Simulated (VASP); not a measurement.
Crystal: MnSb.

```xyz
4
Lattice="4.1335 0.0000 0.0000 0.0000 4.1335 0.0000 0.0000 0.0000 5.2230" Properties=species:S:1:pos:R:3 pbc="T T T"
Mn    0.0000    2.0667    1.2279
Mn    2.0667    0.0000    3.9951
Sb    0.0000    0.0000    0.0000
Sb    2.0667    2.0667    0.0000
```

| Quantity | Value |
| --- | --- |
| Program | VASP 6.6.1 |
| Task | relaxation of cell and atoms |
| Functional | PBE |
| Potentials or basis | VASP PAW PBE potentials, release 64 (Mn_pv, Sb) |
| Cutoff | 600 eV |
| k mesh | 4 × 4 × 4 |
| Occupations | gaussian, width 0.1 eV |
| Spin | collinear spin, ferromagnetic start |
| Starting moments | [2.58, 2.58, 0.0, 0.0] μB |

At the start: pressure 27.0 GPa; volume 22.31 Å³/atom.

**Question.** How do energy, volume and symmetry change on relaxing?

**Answer.** Over 37 steps the energy falls by 1145.0 meV/atom and the volume is 19.32 Å³/atom (-13.4 %); space group P4/nmm (No. 129, to 0.1 Å) before, P4/mmm (No. 123, to 0.1 Å); moment 6.66 μB per cell.

Step by step:
| step | energy change (eV) | largest force (eV/Å) | pressure (GPa) | volume (Å³) |
| --- | --- | --- | --- | --- |
| 1 | 0.0000 | 4.3702 | 26.95 | 89.24 |
| 2 | -2.3422 | 1.1198 | -5.81 | 146.41 |
| 3 | -2.9149 | 0.2061 | -0.14 | 122.71 |
| 4 | -2.9158 | 0.2897 | -0.72 | 124.22 |
| 5 | -3.0556 | 0.2901 | -1.09 | 123.09 |
| 6 | -3.3809 | 0.1838 | -2.09 | 118.50 |
| 7 | -3.8779 | 0.0100 | -4.38 | 103.46 |
| 8 | -3.9957 | 0.1814 | -2.21 | 96.59 |
| 9 | -4.0013 | 0.2109 | -1.70 | 95.14 |
| 10 | -4.0017 | 0.2187 | -1.53 | 94.61 |
| 11 | -4.0299 | 0.2676 | -0.66 | 93.54 |
| 12 | -4.0384 | 0.3116 | 0.08 | 92.66 |
| 13 | -4.0386 | 0.3180 | 0.19 | 92.54 |
| 14 | -4.0463 | 0.3122 | 0.07 | 92.57 |
| 15 | -4.0682 | 0.2932 | -0.31 | 92.67 |
| 16 | -4.1057 | 0.2590 | -1.20 | 92.85 |
| 17 | -4.1588 | 0.1905 | -3.06 | 93.20 |
| 18 | -4.1572 | 0.0295 | -6.10 | 93.79 |
| 19 | -4.1666 | 0.0693 | -5.01 | 93.56 |
| 20 | -4.1683 | 0.0713 | -5.02 | 93.51 |
| 21 | -4.1736 | 0.0782 | -5.06 | 93.35 |
| 22 | -4.1846 | 0.0880 | -5.14 | 93.04 |
| 23 | -4.2076 | 0.0890 | -5.28 | 92.42 |
| 24 | -4.2536 | 0.0791 | -5.38 | 91.19 |
| 25 | -4.3492 | 0.0661 | -5.43 | 88.74 |
| 26 | -4.4362 | 0.3725 | -2.50 | 83.89 |
| 27 | -4.4436 | 0.0624 | -4.60 | 86.15 |
| 28 | -4.4561 | 0.1572 | -3.98 | 85.31 |
| 29 | -4.4857 | 0.1371 | -3.38 | 84.27 |
| 30 | -4.5416 | 0.0536 | -1.50 | 81.18 |
| 31 | -4.5104 | 0.3180 | 1.64 | 75.24 |
| 32 | -4.5522 | 0.0173 | -0.56 | 79.32 |
| 33 | -4.5524 | 0.0291 | -0.45 | 79.09 |
| 34 | -4.5581 | 0.0260 | -0.39 | 78.89 |
| 35 | -4.5714 | 0.0145 | -0.16 | 78.28 |
| 36 | -4.5794 | 0.0193 | 0.48 | 77.01 |
| 37 | -4.5802 | 0.0105 | 0.20 | 77.29 |

Final structure:
```
Mn Sb
1.0
     4.62380    0.00000    0.00000
     0.00000    4.62380    0.00000
     0.00000    0.00000    3.61519
Mn Sb
2 2
Direct
  0.00000 0.50000 0.50085
  0.50000 0.00000 0.49915
  0.00000 0.00000 0.00000
  0.50000 0.50000 0.00000
```

Caveat: the k points lie up to 0.43 Å⁻¹ apart in the final cell; a cell axis changed by over 15 % at a fixed basis, so the end point is rough; the run started ferromagnetic, and an antiferromagnetic order may lie lower in energy.

Time and hardware: the PBE cell relaxation behind this (4 atoms in its input) took 25 min (wall time) on one MPI rank of AMD EPYC 9R45 (Zen 5). Launch command: `mpirun -np 1 vasp_std > vasp.out`. The host was shared, so the time is rough.
